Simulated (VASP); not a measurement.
# Mg2BeS3 in VASP: a series of runs

Mg2BeS3 is run at these levels: PBE; tasks: relaxation of cell and atoms, single point.

Program: VASP 6.6.1. These are calculated values, not measurements. Logs are shortened: lines on timing, memory, paths and dates and some standing lists are left out, and cuts for length are marked.

## Step 1: The cell of the first run

Symmetry: P-6m2, No. 187, hexagonal system. The conventional cell has a = 4.355 Å, b = 4.355 Å, c = 8.437 Å, α = 90.00°, β = 90.00°, γ = 120.00°. Within 3.3 Å of Mg (site symmetry -6m2) lie 3 Be at 2.51 Å and 3 S at 2.51 Å. Within 3.3 Å of Mg (site symmetry -6m2) lie 6 S at 2.51 Å. Within 3.3 Å of Be (site symmetry -6m2) lie 3 S at 2.51 Å and 3 Mg at 2.51 Å. Within 3.3 Å of S (site symmetry -6m2) lie 3 Mg at 2.51 Å and 3 S at 2.51 Å. Within 3.3 Å of S (site symmetry -6m2) lie 3 Be at 2.51 Å and 3 Mg at 2.51 Å. S (site symmetry -6m2) has 3 Mg at 2.51 Å and 3 S at 2.51 Å within 3.3 Å.

The cell was generated, and may not be a known phase.

## Step 2: Relaxation of cell and atoms, PBE

INCAR

```
SYSTEM = Mg2BeS3
PREC = Accurate
ENCUT = 600
EDIFF = 1E-7
ISMEAR = 0
SIGMA = 0.15
LREAL = .False.
LASPH = .True.
NELM = 120
ALGO = Normal
ISIF = 3
LWAVE = .False.
LCHARG = .False.
GGA = PE
IBRION = 2
NSW = 36
EDIFFG = -0.08
GGA_COMPAT = .False.
NELMIN = 4
```

KPOINTS

```
regular mesh
0
Gamma
  3 3 2
  0 0 0
```

POSCAR

```
Mg2BeS3
1.0
    4.3546032000      0.0000000000      0.0000000000
   -2.1773016000      3.7711969900      0.0000000000
    0.0000000000      0.0000000000      8.4372010600
Mg Be S
2 1 3
Direct
    0.0000000000      0.0000000000      0.5000000000
    0.6666666700      0.3333333300      0.0000000000
    0.6666666700      0.3333333300      0.5000000000
    0.3333333300      0.6666666700      0.0000000000
    0.3333333300      0.6666666700      0.5000000000
    0.0000000000      0.0000000000      0.0000000000
```

Potentials or basis: VASP PAW PBE potentials, release 64 (Mg, Be, S).

Started as:

```
$ cat potpaw_PBE.64/Mg/POTCAR potpaw_PBE.64/Be/POTCAR potpaw_PBE.64/S/POTCAR > POTCAR
$ mpirun -np 1 vasp_std > vasp.out
```

OUTCAR:

```text
SYSTEM = Mg2BeS3
   PREC = Accurate
   ENCUT = 600
   EDIFF = 1E-7
   ISMEAR = 0
   LREAL = .False.
   LASPH = .True.
   NELM = 120
   ISIF = 3
   GGA = PE
   IBRION = 2
   NSW = 36
   EDIFFG = -0.08
   NELMIN = 4

 ion  position               nearest neighbor table
   1  0.000  0.000  0.500-   3 2.51   5 2.51   5 2.51   3 2.51   3 2.51   5 2.51
   2  0.667  0.333  0.000-   4 2.51   6 2.51   4 2.51   6 2.51   6 2.51   4 2.51
   3  0.667  0.333  0.500-   5 2.51   1 2.51   5 2.51   1 2.51   1 2.51   5 2.51
   4  0.333  0.667  0.000-   2 2.51   6 2.51   2 2.51   6 2.51   6 2.51   2 2.51
   5  0.333  0.667  0.500-   3 2.51   1 2.51   3 2.51   1 2.51   1 2.51   3 2.51
   6  0.000  0.000  0.000-   2 2.51   4 2.51   4 2.51   2 2.51   2 2.51   4 2.51

  LATTYP: Found a hexagonal cell.
 ALAT       =     4.3546032000
 C/A-ratio  =     1.9375361365

  Lattice vectors:

 A1 = (   4.3546032000,   0.0000000000,   0.0000000000)
 A2 = (  -2.1773016000,   3.7711969900,   0.0000000000)
 A3 = (   0.0000000000,   0.0000000000,   8.4372010600)

Analysis of symmetry for initial positions (statically):
=====================================================================
 Subroutine PRICEL returns:
 Original cell was already a primitive cell.

 Routine SETGRP: Setting up the symmetry group for a
 hexagonal supercell.

 Subroutine GETGRP returns: Found 12 space group operations
 (whereof 12 operations were pure point group operations)
 out of a pool of 24 trial point group operations.

The static configuration has the point symmetry D_3h.

Analysis of symmetry for dynamics (positions and initial velocities):
=====================================================================
 Subroutine PRICEL returns:
 Original cell was already a primitive cell.

 Routine SETGRP: Setting up the symmetry group for a
 hexagonal supercell.

 Subroutine GETGRP returns: Found 12 space group operations
 (whereof 12 operations were pure point group operations)
 out of a pool of 24 trial point group operations.

The dynamic configuration has the point symmetry D_3h.

 Subroutine INISYM returns: Found 12 space group operations
 (whereof 12 operations are pure point group operations),
 and found     1 'primitive' translations

----------------------------------------------------------------------------------------

                                     Primitive cell

  volume of cell :     138.5563

[... 67 lines left out ...]
 SYSTEM =  Mg2BeS3
   PREC   = accura    normal or accurate (medium, high low for compatibility)
   ISTART =      0    job   : 0-new  1-cont  2-samecut
   ICHARG =      2    charge: 1-file 2-atom 10-const
   ISPIN  =      1    spin polarized calculation?
   LNONCOLLINEAR =      F non collinear calculations
   LSORBIT =      F    spin-orbit coupling
   LASPH  =      T    aspherical Exc in radial PAW
   ENCUT  =  600.0 eV  44.10 Ry    6.64 a.u.   8.70  8.70 16.85*2*pi/ulx,y,z
   NELM   =    120;   NELMIN=  4; NELMDL= -5     # of ELM steps
   EDIFF  = 0.1E-06   stopping-criterion for ELM
   LREAL  =      F    real-space projection
   EDIFFG = -.8E-01   stopping-criterion for IOM
   NSW    =     36    number of steps for IOM
   IBRION =      2    ionic relax: 0-MD 1-quasi-New 2-CG
   NFREE  =      1    steps in history (QN), initial steepest desc. (CG)
   ISIF   =      3    stress and relaxation
   ISYM   =      2    0-nonsym 1-usesym 2-fastsym
   POTIM  = 0.5000    time-step for ionic-motion
   TEBEG  =    0.0;   TEEND  =   0.0 temperature during run
   PSTRESS=    0.0 pullay stress
   NELECT =      24.0000    total number of electrons
   NUPDOWN=      -1.0000    fix difference up-down
   EMIN   =  10.00;   EMAX   =-10.00  energy-range for DOS
   EFERMI =   0.00;   METHOD = LEGACY
   ISMEAR =     0;   SIGMA  =   0.15  broadening in eV -4-tet -1-fermi 0-gaus
   EFERMI_NEDOS =   21; number of points for ismear=-14 and -15
   IALGO  =     38    algorithm
   IMIX   =      4    mixing-type and parameters
     AMIX     =   0.40;   BMIX     =  1.00
     AMIX_MAG =   1.60;   BMIX_MAG =  1.00
  volume/ion in A,a.u.               =      23.09       155.84
  Fermi-wavevector in a.u.,A,eV,Ry     =   0.912578  1.724522 11.330905  0.832798
  Thomas-Fermi vector in A             =   2.036990
   LORBIT       =      0    0 simple, 1 ext, 2 COOP (PROOUT), +10 PAW based schemes
   GGA     = PE    functional components
   LHFCALC =     F    Hartree Fock is set to
   AEXX    =    0.0000 exact exchange contribution
   IVDW    =     0    specifies the selected vdW correction
   LEPSILON=     F    determine dielectric tensor
   LRPA    =     F    only Hartree local field effects (RPA)
 conjugate gradient relaxation of ions
 non-spin polarized calculation
 Gauss-broadening in eV      SIGMA  =   0.15
  energy-cutoff  :      600.00
  volume of cell :      138.56
 maximum number of plane-waves:      4636
 NGX is ok and might be reduce to    36

--------------------------------------- Ionic step        1  -------------------------------------------

 number of electron      23.9999999 magnetization

 Free energy of the ion-electron system (eV)
  ---------------------------------------------------
  ext. energy  EPLUGINS =         0.00000000
  ---------------------------------------------------
  free energy    TOTEN  =       -17.65244504 eV

  energy without entropy =      -17.60036647  energy(sigma->0) =      -17.62640576

------------------------ aborting loop because EDIFF is reached ----------------------------------------

  FORCE on cell =-STRESS in cart. coord.  units (eV):
  Direction    XX          YY          ZZ          XY          YZ          ZX
  --------------------------------------------------------------------------------------
  -------------------------------------------------------------------------------------
  Total        8.2343917      8.2343916     -1.1491234      0.0000000      0.0000000     -0.0000000
  in kB       95.2173078     95.2173076    -13.2877378      0.0000000      0.0000000     -0.0000000
  external PRESSURE =      59.0489592 kB  Pullay stress =       0.0000000 kB
[... 267 lines left out ...]
--------------------------------------- Ionic step        8  -------------------------------------------

 number of electron      24.0000001 magnetization

 Free energy of the ion-electron system (eV)
  ---------------------------------------------------
  ext. energy  EPLUGINS =         0.00000000
  ---------------------------------------------------
  free energy    TOTEN  =       -18.21141566 eV

  energy without entropy =      -18.18092502  energy(sigma->0) =      -18.19617034

 E-fermi :   3.5543     XC(G=0):  -8.7322

 val. band max:        3.4732693245   @ k =   0.3333   0.3333   0.0000
 cond. band min:       3.7128361409   @ k =   0.3333   0.0000   0.0000
 fundamental gap:      0.2395668165
 Fermi energy:         3.5543302160

 k-point     1 :       0.0000    0.0000    0.0000
  band No.  band energies     occupation
      1     -10.9501      2.00000
      2     -10.0433      2.00000
      3      -6.5106      2.00000
      4      -1.3807      2.00000
      5      -1.1621      2.00000
      6      -1.1621      2.00000
[... 136 lines left out ...]
  FREE ENERGIE OF THE ION-ELECTRON SYSTEM (eV)
  ---------------------------------------------------
  free  energy   TOTEN  =       -18.2114156575 eV

  energy  without entropy=      -18.1809250244  energy(sigma->0) =      -18.19617034

 reached required accuracy - stopping structural energy minimisation
```

Run time: 4.2 min. Hardware: 1 thread of Intel Xeon 8481C, shared host; peak memory 0.3 GiB.

What came out:

```
Free energy                           : -18.2114 eV
Relaxed volume                        : 21.21 Å³/atom
Relaxed cell                          : a = 4.556 Å, b = 4.556 Å, c = 7.080 Å, α = 90.00°, β = 90.00°, γ = 120.00°
Space group after relaxing (to 0.1 Å) : P-6m2 (No. 187)
Energy gained by relaxing             : 93.2 meV/atom
Ionic steps                           : 8
Pressure after relaxing               : -0.4 GPa
Band gap on the k mesh                : zero (bands 12 and 13 overlap by 0.49 eV)
```

Step by step:
| step | energy change (eV) | largest force (eV/Å) | pressure (GPa) | volume (Å³) |
| --- | --- | --- | --- | --- |
| 1 | 0.0000 | 0.0000 | 5.90 | 138.56 |
| 2 | -0.3070 | 0.0000 | -2.36 | 156.06 |
| 3 | -0.3606 | 0.0000 | -0.46 | 150.69 |
| 4 | -0.3708 | 0.0000 | -0.47 | 149.37 |
| 5 | -0.4040 | 0.0000 | -0.52 | 145.41 |
| 6 | -0.4804 | 0.0000 | -0.63 | 137.49 |
| 7 | -0.5516 | 0.0000 | 0.08 | 121.65 |
| 8 | -0.5590 | 0.0000 | -0.36 | 127.27 |

Final structure:
```
CELL_PARAMETERS angstrom
4.55591 0.00000 0.00000
-2.27795 3.94553 0.00000
0.00000 0.00000 7.08036
ATOMIC_POSITIONS crystal
Mg 0.00000 0.00000 0.50000
Mg 0.66667 0.33333 0.00000
Be 0.66667 0.33333 0.50000
S 0.33333 0.66667 0.00000
S 0.33333 0.66667 0.50000
S 0.00000 0.00000 0.00000
```

Levels at points of the mesh, in eV from the Fermi level:
```tsv
k point	band 8	band 9	band 10	band 11	band 12	band 13	band 14	band 15	band 16
(0.00, 0.00, 0.00)	-4.06	-2.73	-2.17	-1.70	-1.70	-0.09	0.51	0.51	2.10
(0.00, 0.00, 0.50)	-4.10	-3.56	-2.17	-1.70	-1.70	-0.12	0.43	0.43	1.04
```

Caveat: the k points lie up to 0.53 Å⁻¹ apart in the final cell; semilocal functionals underestimate gaps, and a narrow one can read as zero; a cell axis changed by over 15 % at a fixed basis, so the end point is rough.

## Step 3: Relaxation of cell and atoms, PBE

This run uses another cell than the first one, of 18.18 Å³/atom.

INCAR

```
PREC = Accurate ; ENCUT = 600
EDIFF = 1E-7 ; ISMEAR = 0
SIGMA = 0.15 ; LREAL = False
LASPH = True ; NELM = 120
ALGO = Normal ; ISIF = 3
LWAVE = False ; LCHARG = False
GGA = PE ; IBRION = 2
NSW = 36 ; EDIFFG = -0.08
GGA_COMPAT = False ; NELMIN = 4
```

KPOINTS

```
Automatic mesh
0
Gamma
  4 4 2
```

POSCAR

```
Mg2BeS3
1.0
    3.9962647300      0.0000000000      0.0000000000
   -1.9981323600      3.4608667700      0.0000000000
    0.0000000000      0.0000000000      7.8887233200
Mg Be S
2 1 3
Direct
    0.3333333300      0.6666666700      0.7520078400
    0.3333333300      0.6666666700      0.2479921600
    0.6666666700      0.3333333300      0.5000000000
    0.6666666700      0.3333333300      0.0000000000
    0.0000000000      0.0000000000      0.5000000000
    0.0000000000      0.0000000000      0.0000000000
```

Potentials or basis: VASP PAW PBE potentials, release 64 (Mg, Be, S).

Started as:

```
$ cat potpaw_PBE.64/Mg/POTCAR potpaw_PBE.64/Be/POTCAR potpaw_PBE.64/S/POTCAR > POTCAR
$ mpirun -np 1 vasp_std > vasp.out
```

Wall time 4.7 min (1 thread of Intel Xeon 8481C, shared host); peak memory 0.26 GiB.

It converged, with:

```yaml
Free_energy: -19.0623 eV
Relaxed_volume: 17.06 Å³/atom
Relaxed_cell: a = 4.190 Å, b = 4.190 Å, c = 6.732 Å, α = 90.00°, β = 90.00°, γ = 120.00°
Space_group_after_relaxing_to_0.1_Å: P-6m2 (No. 187)
Energy_gained_by_relaxing: 110.2 meV/atom
Ionic_steps: 10
Pressure_after_relaxing: 0.0 GPa
Largest_force_after_relaxing: 0.028 eV/Å
Band_gap_on_the_k_mesh: zero (bands 12 and 13 overlap by 1.48 eV)
```

Forces on the atoms (eV/Å):
```
Mg   0.000  0.000  0.028
Mg   0.000  0.000 -0.028
Be   0.000  0.000  0.000
S    0.000  0.000  0.000
S    0.000  0.000  0.000
S    0.000  0.000  0.000
```

Stress tensor (GPa, compression positive):
```
-0.11  0.00  0.00
 0.00 -0.11  0.00
 0.00  0.00  0.14
```

Step by step:
```tsv
step	energy change (eV)	largest force (eV/Å)	pressure (GPa)	volume (Å³)
1	0.0000	0.3598	0.45	109.11
2	-0.1941	0.3247	-1.13	109.82
3	-0.4241	0.6187	-4.39	110.77
4	-0.5474	0.5908	-2.94	106.34
5	-0.5799	0.3750	-1.41	102.79
6	-0.5809	0.4340	-1.68	103.35
7	-0.6251	0.3890	-0.52	101.85
8	-0.6368	0.3287	0.49	100.63
9	-0.6465	0.2669	0.35	101.06
10	-0.6612	0.0282	-0.03	102.37
```

Final structure:
```
CELL_PARAMETERS angstrom
4.19033 0.00000 0.00000
-2.09516 3.62893 0.00000
0.00000 0.00000 6.73185
ATOMIC_POSITIONS crystal
Mg 0.33333 0.66667 0.77944
Mg 0.33333 0.66667 0.22056
Be 0.66667 0.33333 0.50000
S 0.66667 0.33333 0.00000
S 0.00000 0.00000 0.50000
S 0.00000 0.00000 0.00000
```

Levels at points of the mesh, in eV from the Fermi level:
```csv
k point,band 9,band 10,band 11,band 12,band 13,band 14,band 15,band 16
"(0.00, 0.00, 0.00)",-2.95,-2.10,-1.99,-1.99,-0.61,1.67,1.67,1.69
"(0.50, 0.00, 0.00)",-4.12,-1.66,-0.66,0.87,0.92,1.85,2.75,2.83
"(0.00, 0.00, 0.50)",-3.86,-1.98,-1.98,-1.58,-0.18,1.26,1.44,1.44
"(0.50, 0.00, 0.50)",-3.79,-2.95,-0.63,-0.28,0.92,1.86,3.02,3.28
```

Caveat: the k points lie up to 0.47 Å⁻¹ apart in the final cell, too coarse for converged energies and pressures of a metal.

(Continued in part 2 of 2.)

The gap in the log of VASP goes by the Fermi energy; the results here count the filled bands.